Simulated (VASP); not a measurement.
# WS2 in VASP: single point with LDA

Aim: the single point of WS2 with LDA.

Everything below comes from runs of VASP 6.6.1. Logs are shortened: lines on timing, memory, paths and dates and some standing lists are left out, and cuts for length are marked.

## Step 1: The cell of the first run

The cell holds a sheet with vacuum, 3 atoms: a = 3.126 Å, b = 3.126 Å, c = 30.080 Å, α = 90.00°, β = 90.00°, γ = 120.00°.

## Step 2: Single point, LDA

The input, INCAR:

```
PREC = Accurate ; ENCUT = 400
EDIFF = 1E-6 ; ISMEAR = 0
SIGMA = 0.03 ; LREAL = F
LASPH = T ; NELM = 120
ALGO = Normal ; ISIF = 2
LWAVE = F ; LCHARG = F
LDIPOL = T ; IDIPOL = 3
DIPOL = 0.5 0.5 0.285 ; NBANDS = 20
GGA_COMPAT = F ; NELMDL = -8
```

The input, KPOINTS:

```
Automatic mesh
0
Gamma
  12 12 1
```

The input, POSCAR:

```
WS2
1.0
    3.1258071080      0.0000000000      0.0000000000
   -1.5629035540      2.7070283629      0.0000000000
    0.0000000000      0.0000000000     30.0800000023
S W
2 1
Direct
    0.6666666667      0.3333333333      0.2330324651
    0.6666666667      0.3333333333      0.3367813647
    0.3333333333      0.6666666667      0.2849069149
```

Potentials or basis: VASP PAW LDA potentials, release 64 (S, W_sv).

Launch:

```sh
$ cat potpaw_LDA.64/S/POTCAR potpaw_LDA.64/W_sv/POTCAR > POTCAR
$ mpirun -np 1 vasp_std > vasp.out
```

OUTCAR:

```text
PREC = Accurate
   ENCUT = 400
   EDIFF = 1E-6
   ISMEAR = 0
   LREAL = F
   LASPH = T
   NELM = 120
   ISIF = 2
   NELMDL = -8

 ion  position               nearest neighbor table
   1  0.667  0.333  0.233-   3 2.39   3 2.39   3 2.39
   2  0.667  0.333  0.337-   3 2.39   3 2.39   3 2.39
   3  0.333  0.667  0.285-   1 2.39   2 2.39   1 2.39   2 2.39   1 2.39   2 2.39

  LATTYP: Found a hexagonal cell.
 ALAT       =     3.1258071080
 C/A-ratio  =     9.6231145950

  Lattice vectors:

 A1 = (   3.1258071080,   0.0000000000,   0.0000000000)
 A2 = (  -1.5629035540,   2.7070283629,   0.0000000000)
 A3 = (   0.0000000000,   0.0000000000,  30.0800000023)

Analysis of symmetry for initial positions (statically):
=====================================================================
 Subroutine PRICEL returns:
 Original cell was already a primitive cell.

 Routine SETGRP: Setting up the symmetry group for a
 hexagonal supercell.

 Subroutine GETGRP returns: Found 12 space group operations
 (whereof  6 operations were pure point group operations)
 out of a pool of 24 trial point group operations.

The static configuration has the point symmetry C_3v.
 The point group associated with its full space group is D_3h.

Analysis of symmetry for dynamics (positions and initial velocities):
=====================================================================
 Subroutine PRICEL returns:
 Original cell was already a primitive cell.

 Routine SETGRP: Setting up the symmetry group for a
 hexagonal supercell.

 Subroutine GETGRP returns: Found 12 space group operations
 (whereof  6 operations were pure point group operations)
 out of a pool of 24 trial point group operations.

The dynamic configuration has the point symmetry C_3v.
 The point group associated with its full space group is D_3h.

 Subroutine INISYM returns: Found 12 space group operations
 (whereof  6 operations are pure point group operations),
 and found     1 'primitive' translations

----------------------------------------------------------------------------------------

                                     Primitive cell

  volume of cell :     254.5264

  direct lattice vectors                    reciprocal lattice vectors
     3.125807108  0.000000000  0.000000000     0.319917373  0.184704382  0.000000000
    -1.562903554  2.707028363  0.000000000     0.000000000  0.369408763  0.000000000
     0.000000000  0.000000000 30.080000002     0.000000000  0.000000000  0.033244681

  length of vectors
     3.125807108  3.125807108 30.080000002     0.369408763  0.369408763  0.033244681

  position of ions in fractional coordinates (direct lattice)
     0.666666667  0.333333333  0.233032465
     0.666666667  0.333333333  0.336781365
     0.333333333  0.666666667  0.284906915

  ion indices of the primitive-cell ions
   primitive index   ion index
                 1           1
                 2           2
                 3           3

----------------------------------------------------------------------------------------

 KPOINTS: Automatic mesh

Automatic generation of k-mesh.
 Grid dimensions read from file:
 generate k-points for:   12   12    1

 Generating k-lattice:

  Cartesian coordinates                     Fractional coordinates (reciprocal lattice)
     0.026659781  0.015392032  0.000000000     0.083333333  0.000000000  0.000000000
     0.000000000  0.030784064  0.000000000     0.000000000  0.083333333  0.000000000
     0.000000000  0.000000000  0.033244681     0.000000000  0.000000000  1.000000000

  Length of vectors
     0.030784064  0.030784064  0.033244681

  Shift w.r.t. Gamma in fractional coordinates (k-lattice)
     0.000000000  0.000000000  0.000000000

 Subroutine IBZKPT returns following result:
 ===========================================

 Found     19 irreducible k-points:

 Following reciprocal coordinates:
            Coordinates               Weight
  0.000000  0.000000  0.000000      1.000000
  0.083333 -0.000000  0.000000      6.000000
  0.166667 -0.000000  0.000000      6.000000
  0.250000 -0.000000  0.000000      6.000000
  0.333333  0.000000  0.000000      6.000000
  0.416667  0.000000  0.000000      6.000000
[... 11 lines left out ...]
  0.333333  0.250000  0.000000     12.000000
  0.333333  0.333333  0.000000      2.000000
   k-points           NKPTS =     19   k-points in BZ     NKDIM =     19   number of bands    NBANDS=     20
   number of dos      NEDOS =    301   number of ions     NIONS =      3
   total plane-waves  NPLWV =  78400
   dimension x,y,z NGX =    20 NGY =   20 NGZ =  196
   dimension x,y,z NGXF=    40 NGYF=   40 NGZF=  392
   ions per type =               2   1
   NGX,Y,Z   is equivalent  to a cutoff of  10.64, 10.64, 10.83 a.u.
   NGXF,Y,Z  is equivalent  to a cutoff of  21.27, 21.27, 21.67 a.u.
 SYSTEM =  unknown system
   PREC   = accura    normal or accurate (medium, high low for compatibility)
   ISTART =      0    job   : 0-new  1-cont  2-samecut
   ICHARG =      2    charge: 1-file 2-atom 10-const
   ISPIN  =      1    spin polarized calculation?
   LNONCOLLINEAR =      F non collinear calculations
   LSORBIT =      F    spin-orbit coupling
   LASPH  =      T    aspherical Exc in radial PAW
   ENCUT  =  400.0 eV  29.40 Ry    5.42 a.u.   5.10  5.10 49.05*2*pi/ulx,y,z
   NELM   =    120;   NELMIN=  2; NELMDL= -8     # of ELM steps
   EDIFF  = 0.1E-05   stopping-criterion for ELM
   LREAL  =      F    real-space projection
   EDIFFG = 0.1E-04   stopping-criterion for IOM
   NSW    =      0    number of steps for IOM
   IBRION =     -1    ionic relax: 0-MD 1-quasi-New 2-CG
   NFREE  =      0    steps in history (QN), initial steepest desc. (CG)
   ISIF   =      2    stress and relaxation
   ISYM   =      2    0-nonsym 1-usesym 2-fastsym
   POTIM  = 0.5000    time-step for ionic-motion
   TEBEG  =    0.0;   TEEND  =   0.0 temperature during run
   PSTRESS=    0.0 pullay stress
   NELECT =      26.0000    total number of electrons
   NUPDOWN=      -1.0000    fix difference up-down
   EMIN   =  10.00;   EMAX   =-10.00  energy-range for DOS
   EFERMI =   0.00;   METHOD = LEGACY
   ISMEAR =     0;   SIGMA  =   0.03  broadening in eV -4-tet -1-fermi 0-gaus
   EFERMI_NEDOS =   21; number of points for ismear=-14 and -15
   IALGO  =     38    algorithm
   IMIX   =      4    mixing-type and parameters
     AMIX     =   0.40;   BMIX     =  1.00
     AMIX_MAG =   1.60;   BMIX_MAG =  1.00
  volume/ion in A,a.u.               =      84.84       572.54
  Fermi-wavevector in a.u.,A,eV,Ry     =   0.765282  1.446174  7.968347  0.585657
  Thomas-Fermi vector in A             =   1.865369
   LORBIT       =      0    0 simple, 1 ext, 2 COOP (PROOUT), +10 PAW based schemes
   GGA     = CA    functional components
   LHFCALC =     F    Hartree Fock is set to
   AEXX    =    0.0000 exact exchange contribution
   IVDW    =     0    specifies the selected vdW correction
   LEPSILON=     F    determine dielectric tensor
   LRPA    =     F    only Hartree local field effects (RPA)
 non-spin polarized calculation
 Gauss-broadening in eV      SIGMA  =   0.03
  energy-cutoff  :      400.00
  volume of cell :      254.53
 maximum number of plane-waves:      4655
   NGX = 11   NGY = 11   NGZ = 99

 dipolmoment           0.000000      0.000000     -0.000022 electrons x Angstroem

 number of electron      26.0000003 magnetization

 dipolmoment           0.000000      0.000000      0.000011 electrons x Angstroem

 Free energy of the ion-electron system (eV)
  ---------------------------------------------------
  ext. energy  EPLUGINS =         0.00000000
  ---------------------------------------------------
  free energy    TOTEN  =       -26.15117568 eV

  energy without entropy =      -26.15117568  energy(sigma->0) =      -26.15117568

 E-fermi :  -3.1277     XC(G=0):  -2.6902

 val. band max:       -3.3023340922   @ k =   0.3333   0.3333   0.0000
 cond. band min:      -1.3054263427   @ k =   0.3333   0.3333   0.0000
 fundamental gap:      1.9969077495
 Fermi energy:        -3.1276743675

 k-point     1 :       0.0000    0.0000    0.0000
  band No.  band energies     occupation
      1     -76.7456      2.00000
      2     -41.3095      2.00000
      3     -41.0861      2.00000
      4     -41.0861      2.00000
      5     -18.2041      2.00000
      6     -16.4650      2.00000
[... 12 lines left out ...]
     19       2.2445      0.00000
     20       2.5232      0.00000

 k-point     2 :       0.0833   -0.0000    0.0000
  band No.  band energies     occupation
      1     -76.7440      2.00000
      2     -41.3043      2.00000
      3     -41.1147      2.00000
      4     -41.0927      2.00000
      5     -18.0793      2.00000
      6     -16.4205      2.00000
[... 12 lines left out ...]
     19       2.3868      0.00000
     20       2.7765      0.00000

 k-point     3 :       0.1667   -0.0000    0.0000
  band No.  band energies     occupation
      1     -76.7399      2.00000
      2     -41.2900      2.00000
      3     -41.1922      2.00000
      4     -41.1106      2.00000
      5     -17.7238      2.00000
      6     -16.2939      2.00000
[... 12 lines left out ...]
     19       2.7978      0.00000
     20       3.2308      0.00000

 k-point     4 :       0.2500   -0.0000    0.0000
  band No.  band energies     occupation
      1     -76.7342      2.00000
      2     -41.2964      2.00000
      3     -41.2705      2.00000
      4     -41.1350      2.00000
      5     -17.1942      2.00000
      6     -16.1077      2.00000
[... 314 lines left out ...]
 k-point    18 :       0.3333    0.2500    0.0000
  band No.  band energies     occupation
      1     -76.7208      2.00000
      2     -41.4284      2.00000
      3     -41.3042      2.00000
      4     -41.2242      2.00000
      5     -15.6082      2.00000
      6     -15.5285      2.00000
[... 12 lines left out ...]
     19       4.6133      0.00000
     20       5.8528      0.00000

 k-point    19 :       0.3333    0.3333    0.0000
  band No.  band energies     occupation
      1     -76.7200      2.00000
      2     -41.3956      2.00000
      3     -41.3545      2.00000
      4     -41.2215      2.00000
      5     -15.5025      2.00000
      6     -15.4807      2.00000
[... 12 lines left out ...]
     19       3.9635      0.00000
     20       6.0099      0.00000

------------------------ aborting loop because EDIFF is reached ----------------------------------------

 vacuum level on the upper side and lower side of the slab       (xc-potential included)        -0.007        -0.008

  FORCE on cell =-STRESS in cart. coord.  units (eV):
  Direction    XX          YY          ZZ          XY          YZ          ZX
  --------------------------------------------------------------------------------------
  -------------------------------------------------------------------------------------
  Total        0.1209525      0.1209525      0.1250691      0.0000000     -0.0000000      0.0000000
  in kB        0.7613645      0.7613645      0.7872777      0.0000000     -0.0000000      0.0000000
  external PRESSURE =       0.7700023 kB  Pullay stress =       0.0000000 kB

 VOLUME and BASIS-vectors are now :
 -----------------------------------------------------------------------------
  energy-cutoff  :      400.00
  volume of cell :      254.53
      direct lattice vectors                 reciprocal lattice vectors
     3.125807108  0.000000000  0.000000000     0.319917373  0.184704382  0.000000000
    -1.562903554  2.707028363  0.000000000     0.000000000  0.369408763  0.000000000
     0.000000000  0.000000000 30.080000002     0.000000000  0.000000000  0.033244681

 POSITION                                       TOTAL-FORCE (eV/Angst)
 -----------------------------------------------------------------------------------
      1.56290      0.90234      7.00962         0.000000      0.000000     -0.049003
      1.56290      0.90234     10.13038         0.000000      0.000000      0.049003
     -0.00000      1.80469      8.57000        -0.000000     -0.000000     -0.000000
 -----------------------------------------------------------------------------------
    total drift:                                0.000001     -0.000000      0.000366

  FREE ENERGIE OF THE ION-ELECTRON SYSTEM (eV)
  ---------------------------------------------------
  free  energy   TOTEN  =       -26.1511756761 eV

  energy  without entropy=      -26.1511756761  energy(sigma->0) =      -26.15117568

 vacuum level on the upper side and lower side of the slab         2.625         2.625
```

Wall time 92 s (1 thread of Intel Xeon 8481C, shared host); peak memory 0.24 GiB.

Results:

```yaml
Free_energy: -26.1512 eV
Largest_force: 0.049 eV/Å
Band_gap_on_the_k_mesh: 2.00 eV
```

Forces in eV/Å, atoms in the order of the input:
```
S    0.000  0.000 -0.049
S    0.000  0.000  0.049
W    0.000  0.000  0.000
```

Levels at points of the mesh, in eV from the valence-band top:
| k point | band 10 | band 11 | band 12 | band 13 | band 14 | band 15 | band 16 | band 17 |
| --- | --- | --- | --- | --- | --- | --- | --- | --- |
| (0.00, 0.00, 0.00) | -2.20 | -1.56 | -1.56 | -0.16 | 3.06 | 3.06 | 3.25 | 3.25 |
| (0.50, 0.00, 0.00) | -3.46 | -2.17 | -1.12 | -0.92 | 3.07 | 3.48 | 4.11 | 4.95 |

Caveat: spin-orbit coupling is left out, which moves the levels of the heavy elements.
